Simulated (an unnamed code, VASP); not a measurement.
HgTe: VASP beside the unnamed code

File INCAR:

```
PREC = Accurate
ENCUT = 520
EDIFF = 1E-6
ISMEAR = -1
SIGMA = 0.1
LREAL = F
LASPH = T
NELM = 100
ALGO = Normal
ISIF = 2
LWAVE = F
LCHARG = T
LELF = T
LVHAR = T
NBANDS = 26
```

File KPOINTS:

```
Automatic mesh
0
Gamma
  4 4 4
```

The input POSCAR:

```
HgTe
1.0
    2.9925180000     -3.4669290000      0.0000000000
    2.9925180000      3.4669290000      0.0000000000
    0.0000000000      0.0000000000      5.7981570000
Hg Te
2 2
Direct
    0.3430500000      0.6569500000      0.7500000000
    0.6569500000      0.3430500000      0.2500000000
    0.7806319157      0.2110139157      0.7500000000
    0.2151910000      0.7848090000      0.2500000000
```

Input for the unnamed code:

```yaml
crystal:
  lattice:
    - [2.992518, -3.466929, 0.0]
    - [2.992518, 3.466929, 0.0]
    - [0.0, 0.0, 5.798157]
  atoms:
    - { symbol: Hg, position: [0.34305, 0.65695, 0.75] }
    - { symbol: Hg, position: [0.65695, 0.34305, 0.25] }
    - { symbol: Te, position: [0.7806319156850519, 0.21101391568505184, 0.75] }
    - { symbol: Te, position: [0.215191, 0.784809, 0.25] }
kpoints:
  mp_grid:
    grid: [4, 4, 4]
hamiltonian:
  xc: lda
scf:
  occupations:
    method: fermi_dirac
output:
  forces: true
```

Alike in both runs: task single point; functional LDA; k mesh 4 × 4 × 4; no spin polarisation.

|  | VASP | unnamed code |
| --- | --- | --- |
| version | VASP 6.6.1 | unnamed code |
| potentials or method | VASP PAW LDA potentials, release 64 (Hg, Te) | plane waves, PAW |
| plane-wave cutoff (eV) | 520 | 420 |
| occupations | fermi-dirac, width 0.1 eV | fermi-dirac |
| valence electrons in the cell | 36 | 72 |

```tsv
	VASP	unnamed code	unnamed code less VASP
rms of the force components (eV/Å)	0.090	0.097	+0.0078
```

LDA's correlation is that of Perdew and Zunger in VASP and of Perdew and Wang (1992) in the unnamed code. Atom by atom the forces differ by 0.009 eV/Å (rms over components). VASP's potentials hold 36 valence electrons a cell and the unnamed code's 72, so a difference there can come from the potentials and not from the codes.

Neither program's run includes spin-orbit coupling.

Cost of the runs:

- unnamed code: 8.8 s of wall time on 1 thread of an Arm Neoverse V2.

Each time is that of a single run on a shared host, so it is rough. A run may also have computed things that aren't shown. The unnamed code was a development build. These times show the scale of the cost.
